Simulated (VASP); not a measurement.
# Si7Ge (R3m) in VASP: notebook

The runs below take Si7Ge through single point, with PBEsol.

All numbers are computed with VASP 6.6.1; they aren't measurements. Logs are shortened: lines on timing, memory, paths and dates and some standing lists are left out, and cuts for length are marked.

## (1) The cell of the first run

Symmetry: R3m, No. 160, trigonal system. Conventional cell: a = 7.729 Å, b = 7.729 Å, c = 9.466 Å, α = 90.00°, β = 90.00°, γ = 120.00°. Within 3.1 Å of Si (site symmetry 3m) lie 3 Si at 2.36 Å and 1 Ge at 2.54 Å. Si (site symmetry m) has 4 Si at 2.36 Å within 3.1 Å. Si (site symmetry m) has 1 Ge at 2.35 Å and 3 Si at 2.36 Å within 3.1 Å. Within 3.1 Å of Ge (site symmetry 3m) lie 4 Si at 2.35 to 2.54 Å.

## (2) Single point, PBEsol (atom 8 (Ge) moved -0.150 Å towards its neighbour atom 1 (Si) at 2.391 Å)

The input, INCAR:

```
SYSTEM = Si7Ge
PREC = Accurate
ENCUT = 520
EDIFF = 1E-6
ISMEAR = 0
SIGMA = 0.03
LREAL = .FALSE.
LASPH = .TRUE.
NELM = 80
ALGO = Normal
ISIF = 2
LWAVE = .FALSE.
LCHARG = .FALSE.
GGA = PS
NBANDS = 31
```

The input, KPOINTS:

```
Automatic mesh
0
G
  6 6 6
  0 0 0
```

The input, POSCAR:

```
Si7Ge
1.0
    5.4653950700      0.0000000000      0.0000000000
    0.0000000000      5.4653950700      0.0000000000
    0.0000000000      0.0000000000      5.4653950700
Si Ge
7 1
Direct
    0.2526152100      0.2526152100      0.2526152100
    0.0000000000      0.5000000000      0.5000000000
    0.5000000000      0.5000000000      0.0000000000
    0.5000000000      0.0000000000      0.5000000000
    0.7473847900      0.2526152100      0.7473847900
    0.7473847900      0.7473847900      0.2526152100
    0.2526152100      0.7473847900      0.7473847900
   -0.0158456140     -0.0158456140     -0.0158456140
```

Potentials or basis: VASP PAW PBE potentials, release 64 (Si, Ge_d).

The run is started by

```bash
cat potpaw_PBE.64/Si/POTCAR potpaw_PBE.64/Ge_d/POTCAR > POTCAR
mpirun -np 1 vasp_std > vasp.out
```

OUTCAR:

```text
SYSTEM = Si7Ge
   PREC = Accurate
   ENCUT = 520
   EDIFF = 1E-6
   ISMEAR = 0
   LREAL = .FALSE.
   LASPH = .TRUE.
   NELM = 80
   ISIF = 2
   GGA = PS

 ion  position               nearest neighbor table
   1  0.253  0.253  0.253-   2 2.36   3 2.36   4 2.36   8 2.54
   2  0.000  0.500  0.500-   1 2.36   5 2.36   6 2.36   7 2.36
   3  0.500  0.500  0.000-   1 2.36   5 2.36   6 2.36   7 2.36
   4  0.500  0.000  0.500-   1 2.36   5 2.36   6 2.36   7 2.36
   5  0.747  0.253  0.747-   8 2.35   3 2.36   4 2.36   2 2.36
   6  0.747  0.747  0.253-   8 2.35   3 2.36   4 2.36   2 2.36
   7  0.253  0.747  0.747-   8 2.35   3 2.36   4 2.36   2 2.36
   8  0.984  0.984  0.984-   5 2.35   6 2.35   7 2.35   1 2.54

  LATTYP: Found a simple cubic cell.
 ALAT       =     5.4653950700

  Lattice vectors:

 A1 = (   5.4653950700,   0.0000000000,   0.0000000000)
 A2 = (   0.0000000000,   5.4653950700,   0.0000000000)
 A3 = (   0.0000000000,   0.0000000000,   5.4653950700)

Analysis of symmetry for initial positions (statically):
=====================================================================
 Subroutine PRICEL returns:
 Original cell was already a primitive cell.

 Routine SETGRP: Setting up the symmetry group for a
 simple cubic supercell.

 Subroutine GETGRP returns: Found  6 space group operations
 (whereof  6 operations were pure point group operations)
 out of a pool of 48 trial point group operations.

The static configuration has the point symmetry C_3v.

Analysis of symmetry for dynamics (positions and initial velocities):
=====================================================================
 Subroutine PRICEL returns:
 Original cell was already a primitive cell.

 Routine SETGRP: Setting up the symmetry group for a
 simple cubic supercell.

 Subroutine GETGRP returns: Found  6 space group operations
 (whereof  6 operations were pure point group operations)
 out of a pool of 48 trial point group operations.

The dynamic configuration has the point symmetry C_3v.

 Subroutine INISYM returns: Found  6 space group operations
 (whereof  6 operations are pure point group operations),
 and found     1 'primitive' translations

----------------------------------------------------------------------------------------

                                     Primitive cell

  volume of cell :     163.2543

  direct lattice vectors                    reciprocal lattice vectors
     5.465395070  0.000000000  0.000000000     0.182969390  0.000000000  0.000000000
[... 99 lines left out ...]
   LREAL  =      F    real-space projection
   EDIFFG = 0.1E-04   stopping-criterion for IOM
   NSW    =      0    number of steps for IOM
   IBRION =     -1    ionic relax: 0-MD 1-quasi-New 2-CG
   NFREE  =      0    steps in history (QN), initial steepest desc. (CG)
   ISIF   =      2    stress and relaxation
   ISYM   =      2    0-nonsym 1-usesym 2-fastsym
   POTIM  = 0.5000    time-step for ionic-motion
   TEBEG  =    0.0;   TEEND  =   0.0 temperature during run
   PSTRESS=    0.0 pullay stress
   NELECT =      42.0000    total number of electrons
   NUPDOWN=      -1.0000    fix difference up-down
   EMIN   =  10.00;   EMAX   =-10.00  energy-range for DOS
   EFERMI =   0.00;   METHOD = LEGACY
   ISMEAR =     0;   SIGMA  =   0.03  broadening in eV -4-tet -1-fermi 0-gaus
   EFERMI_NEDOS =   21; number of points for ismear=-14 and -15
   IALGO  =     38    algorithm
   IMIX   =      4    mixing-type and parameters
     AMIX     =   0.40;   BMIX     =  1.00
     AMIX_MAG =   1.60;   BMIX_MAG =  1.00
  volume/ion in A,a.u.               =      20.41       137.71
  Fermi-wavevector in a.u.,A,eV,Ry     =   1.041205  1.967593 14.750191  1.084108
  Thomas-Fermi vector in A             =   2.175816
   LORBIT       =      0    0 simple, 1 ext, 2 COOP (PROOUT), +10 PAW based schemes
   GGA     = PS    functional components
   LHFCALC =     F    Hartree Fock is set to
   AEXX    =    0.0000 exact exchange contribution
   IVDW    =     0    specifies the selected vdW correction
   LEPSILON=     F    determine dielectric tensor
   LRPA    =     F    only Hartree local field effects (RPA)
 non-spin polarized calculation
 Gauss-broadening in eV      SIGMA  =   0.03
  energy-cutoff  :      520.00
  volume of cell :      163.25
 maximum number of plane-waves:      4436
 NGX is ok and might be reduce to    42

 number of electron      41.9999985 magnetization

 Free energy of the ion-electron system (eV)
  ---------------------------------------------------
  ext. energy  EPLUGINS =         0.00000000
  ---------------------------------------------------
  free energy    TOTEN  =       -45.00666984 eV

  energy without entropy =      -45.00666941  energy(sigma->0) =      -45.00666963

 E-fermi :   5.8343     XC(G=0):  -9.6254

 val. band max:        5.7614287139   @ k =   0.0000   0.0000   0.0000
 cond. band min:       5.9071162892   @ k =   0.0000   0.0000   0.0000
 fundamental gap:      0.1456875753
 Fermi energy:         5.8342724734

 k-point     1 :       0.0000    0.0000    0.0000
  band No.  band energies     occupation
      1     -18.5091      2.00000
      2     -18.5091      2.00000
      3     -18.5079      2.00000
      4     -18.4822      2.00000
      5     -18.4822      2.00000
      6      -6.4722      2.00000
[... 805 lines left out ...]
     30      10.1530      0.00000
     31      10.3170      0.00000

 [... further k-points ...]
[... 5 lines left out ...]
  --------------------------------------------------------------------------------------
  -------------------------------------------------------------------------------------
  Total       -0.0908875     -0.0908875     -0.0908875     -0.7049279     -0.7049279     -0.7049279
  in kB       -0.8919698     -0.8919698     -0.8919698     -6.9181604     -6.9181604     -6.9181604
  external PRESSURE =      -0.8919698 kB  Pullay stress =       0.0000000 kB

 VOLUME and BASIS-vectors are now :
 -----------------------------------------------------------------------------
  energy-cutoff  :      520.00
  volume of cell :      163.25
      direct lattice vectors                 reciprocal lattice vectors
     5.465395070  0.000000000  0.000000000     0.182969390  0.000000000  0.000000000
     0.000000000  5.465395070  0.000000000     0.000000000  0.182969390  0.000000000
     0.000000000  0.000000000  5.465395070     0.000000000  0.000000000  0.182969390

 POSITION                                       TOTAL-FORCE (eV/Angst)
 -----------------------------------------------------------------------------------
      1.38064      1.38064      1.38064        -0.512285     -0.512285     -0.512285
      0.00000      2.73270      2.73270         0.136646     -0.075230     -0.075230
      2.73270      2.73270      0.00000        -0.075230     -0.075230      0.136646
      2.73270      0.00000      2.73270        -0.075230      0.136646     -0.075230
      4.08475      1.38064      4.08475        -0.247887      0.156636     -0.247887
      4.08475      4.08475      1.38064        -0.247887     -0.247887      0.156636
      1.38064      4.08475      4.08475         0.156636     -0.247887     -0.247887
      5.37879      5.37879      5.37879         0.865238      0.865238      0.865238
 -----------------------------------------------------------------------------------
    total drift:                                0.001050      0.001050      0.001032

  FREE ENERGIE OF THE ION-ELECTRON SYSTEM (eV)
  ---------------------------------------------------
  free  energy   TOTEN  =       -45.0066698448 eV

  energy  without entropy=      -45.0066694136  energy(sigma->0) =      -45.00666963
```

OSZICAR:

```text
N       E                     dE             d eps       ncg     rms          rms(c)
DAV:   1     0.223037410708E+03    0.22304E+03   -0.17025E+04  2556   0.182E+03
DAV:   2    -0.110958827067E+02   -0.23413E+03   -0.21939E+03  2174   0.482E+02
DAV:   3    -0.442845369909E+02   -0.33189E+02   -0.32630E+02  2377   0.103E+02
DAV:   4    -0.458162446457E+02   -0.15317E+01   -0.15281E+01  2486   0.256E+01
DAV:   5    -0.458549458974E+02   -0.38701E-01   -0.38695E-01  2501   0.400E+00    0.952E+00
DAV:   6    -0.452704647888E+02    0.58448E+00   -0.27697E-01  2321   0.244E+00    0.566E+00
DAV:   7    -0.450035953915E+02    0.26687E+00   -0.51725E-01  2125   0.305E+00    0.352E-01
DAV:   8    -0.450061810083E+02   -0.25856E-02   -0.39461E-02  2573   0.154E+00    0.166E-01
DAV:   9    -0.450065321444E+02   -0.35114E-03   -0.18762E-03  2555   0.340E-01    0.115E-01
DAV:  10    -0.450066508514E+02   -0.11871E-03   -0.29348E-04  2357   0.890E-02    0.436E-02
DAV:  11    -0.450066694839E+02   -0.18632E-04   -0.47786E-05  2434   0.404E-02    0.611E-03
DAV:  12    -0.450066698448E+02   -0.36086E-06   -0.19196E-06  1904   0.108E-02
   1 F= -.45006670E+02 E0= -.45006670E+02  d E =-.431132E-06
```

Run time: 60 s. Hardware: 1 thread of Intel Xeon 6975P-C (Granite Rapids), shared host; peak memory 0.33 GiB.

What came out:

* Free energy: -45.0067 eV
* Pressure: -0.1 GPa
* Largest force: 1.499 eV/Å
* Band gap on the k mesh: 0.15 eV

Forces in eV/Å, atoms in the order of the input:
```
Si  -0.512 -0.512 -0.512
Si   0.137 -0.075 -0.075
Si  -0.075 -0.075  0.137
Si  -0.075  0.137 -0.075
Si  -0.248  0.157 -0.248
Si  -0.248 -0.248  0.157
Si   0.157 -0.248 -0.248
Ge   0.865  0.865  0.865
```

Stress tensor (GPa, compression positive):
```
-0.09 -0.69 -0.69
-0.69 -0.09 -0.69
-0.69 -0.69 -0.09
```

Levels at points of the mesh, in eV from the valence-band top:
```csv
k point,band 17,band 18,band 19,band 20,band 21,band 22,band 23,band 24,band 25,band 26
"(0.00, 0.00, 0.00)",-3.05,-2.89,-0.25,-0.25,0.00,0.15,0.41,0.55,0.55,0.65
"(0.50, 0.00, 0.00)",-3.63,-2.15,-2.14,-2.05,-1.83,0.79,0.96,2.82,2.89,3.89
"(0.50, 0.50, 0.00)",-3.88,-1.64,-1.60,-1.43,-1.27,2.09,2.09,2.14,2.39,4.49
"(0.50, 0.50, 0.50)",-1.41,-1.41,-1.35,-1.35,-0.89,0.82,1.23,1.27,1.27,2.94
```

Caveat: the cell differs from its parent crystal (atom 8 (Ge) moved -0.150 Å towards its neighbour atom 1 (Si) at 2.391 Å); the PAW data sets were made with another functional, which shifts forces and pressure a little. A k mesh can miss the band edges.

## (3) Single point, PBEsol (atom 8 (Ge) moved +0.150 Å towards its neighbour atom 1 (Si) at 2.391 Å)

The input, INCAR:

```
SYSTEM = Si7Ge
PREC = Accurate
ENCUT = 520
EDIFF = 1E-7
ISMEAR = 0
SIGMA = 0.03
LREAL = .FALSE.
LASPH = .TRUE.
NELM = 80
ALGO = Normal
ISIF = 2
LWAVE = .FALSE.
LCHARG = .TRUE.
GGA = PS
LELF = .TRUE.
LVHAR = .TRUE.
NBANDS = 31
```

KPOINTS is that of step 2.

Changes to POSCAR since step 2:

```diff
@@ -15,2 +15,2 @@
     0.2526152100      0.7473847900      0.7473847900
-   -0.0158456140     -0.0158456140     -0.0158456140
+    0.0158456140      0.0158456140      0.0158456140
```

Potentials or basis: VASP PAW PBE potentials, release 64 (Si, Ge_d).

The run is started by

```bash
cat potpaw_PBE.64/Si/POTCAR potpaw_PBE.64/Ge_d/POTCAR > POTCAR
mpirun -np 1 vasp_std > vasp.out
```

OUTCAR:

```text
SYSTEM = Si7Ge
   PREC = Accurate
   ENCUT = 520
   EDIFF = 1E-7
   ISMEAR = 0
   LREAL = .FALSE.
   LASPH = .TRUE.
   NELM = 80
   ISIF = 2
   GGA = PS

 ion  position               nearest neighbor table
   1  0.253  0.253  0.253-   8 2.24   3 2.36   4 2.36   2 2.36
   2  0.000  0.500  0.500-   1 2.36   5 2.36   6 2.36   7 2.36
   3  0.500  0.500  0.000-   1 2.36   5 2.36   6 2.36   7 2.36
   4  0.500  0.000  0.500-   1 2.36   5 2.36   6 2.36   7 2.36
   5  0.747  0.253  0.747-   2 2.36   3 2.36   4 2.36   8 2.45
   6  0.747  0.747  0.253-   2 2.36   3 2.36   4 2.36   8 2.45
[... 1030 lines left out ...]
  Total        0.0023036      0.0023036      0.0023036      1.0491762      1.0491762      1.0491762
  in kB        0.0226071      0.0226071      0.0226071     10.2966116     10.2966116     10.2966116
  external PRESSURE =       0.0226071 kB  Pullay stress =       0.0000000 kB

 VOLUME and BASIS-vectors are now :
 -----------------------------------------------------------------------------
  energy-cutoff  :      520.00
  volume of cell :      163.25
      direct lattice vectors                 reciprocal lattice vectors
     5.465395070  0.000000000  0.000000000     0.182969390  0.000000000  0.000000000
     0.000000000  5.465395070  0.000000000     0.000000000  0.182969390  0.000000000
     0.000000000  0.000000000  5.465395070     0.000000000  0.000000000  0.182969390

 POSITION                                       TOTAL-FORCE (eV/Angst)
 -----------------------------------------------------------------------------------
      1.38064      1.38064      1.38064         0.896501      0.896501      0.896501
      0.00000      2.73270      2.73270        -0.133384      0.071069      0.071069
      2.73270      2.73270      0.00000         0.071069      0.071069     -0.133384
      2.73270      0.00000      2.73270         0.071069     -0.133384      0.071069
      4.08475      1.38064      4.08475         0.274576     -0.123042      0.274576
      4.08475      4.08475      1.38064         0.274576      0.274576     -0.123042
      1.38064      4.08475      4.08475        -0.123042      0.274576      0.274576
      0.08660      0.08660      0.08660        -1.331366     -1.331366     -1.331366
 -----------------------------------------------------------------------------------
    total drift:                               -0.001018     -0.001018     -0.001001

  FREE ENERGIE OF THE ION-ELECTRON SYSTEM (eV)
  ---------------------------------------------------
  free  energy   TOTEN  =       -44.9665889833 eV

  energy  without entropy=      -44.9665889822  energy(sigma->0) =      -44.96658898
```

OSZICAR:

```text
N       E                     dE             d eps       ncg     rms          rms(c)
DAV:   1     0.219771838089E+03    0.21977E+03   -0.17113E+04  2586   0.181E+03
DAV:   2    -0.118262221826E+02   -0.23160E+03   -0.21818E+03  2188   0.490E+02
DAV:   3    -0.443406919335E+02   -0.32514E+02   -0.31956E+02  2410   0.102E+02
DAV:   4    -0.457811018225E+02   -0.14404E+01   -0.14377E+01  2578   0.241E+01
DAV:   5    -0.458181995915E+02   -0.37098E-01   -0.37094E-01  2511   0.392E+00    0.953E+00
DAV:   6    -0.452308651398E+02    0.58733E+00   -0.27943E-01  2363   0.244E+00    0.567E+00
DAV:   7    -0.449635562458E+02    0.26731E+00   -0.52380E-01  2146   0.310E+00    0.357E-01
DAV:   8    -0.449660413370E+02   -0.24851E-02   -0.39972E-02  2624   0.148E+00    0.183E-01
DAV:   9    -0.449664550971E+02   -0.41376E-03   -0.19246E-03  2547   0.318E-01    0.116E-01
DAV:  10    -0.449665679558E+02   -0.11286E-03   -0.28373E-04  2335   0.859E-02    0.431E-02
DAV:  11    -0.449665886516E+02   -0.20696E-04   -0.46928E-05  2429   0.440E-02    0.716E-03
DAV:  12    -0.449665889492E+02   -0.29755E-06   -0.26785E-06  2659   0.119E-02    0.393E-03
DAV:  13    -0.449665889833E+02   -0.34123E-07   -0.54678E-07  2327   0.497E-03
   1 F= -.44966589E+02 E0= -.44966589E+02  d E =-.106813E-08
```

It took 69 s on 1 thread of Intel Xeon 6975P-C (Granite Rapids), shared host; peak memory 0.33 GiB.

Results:

* Free energy: -44.9666 eV
* Pressure: 0.0 GPa
* Largest force: 2.306 eV/Å
* Band gap on the k mesh: 0.21 eV

Forces on the atoms (eV/Å):
```
Si   0.897  0.897  0.897
Si  -0.133  0.071  0.071
Si   0.071  0.071 -0.133
Si   0.071 -0.133  0.071
Si   0.275 -0.123  0.275
Si   0.275  0.275 -0.123
Si  -0.123  0.275  0.275
Ge  -1.331 -1.331 -1.331
```

Levels at points of the mesh, in eV from the valence-band top:
```csv
k point,band 19,band 20,band 21,band 22,band 23,band 24
"(0.00, 0.00, 0.00)",-0.26,0.00,0.00,0.21,0.52,0.52
"(0.50, 0.00, 0.00)",-2.05,-1.96,-1.79,0.86,1.04,2.88
"(0.50, 0.50, 0.00)",-1.46,-1.46,-1.18,2.16,2.17,2.18
"(0.50, 0.50, 0.50)",-1.32,-0.98,-0.98,0.88,1.32,1.32
```

Caveat: the cell differs from its parent crystal (atom 8 (Ge) moved +0.150 Å towards its neighbour atom 1 (Si) at 2.391 Å); the PAW data sets were made with another functional, which shifts forces and pressure a little. A k mesh can miss the band edges.
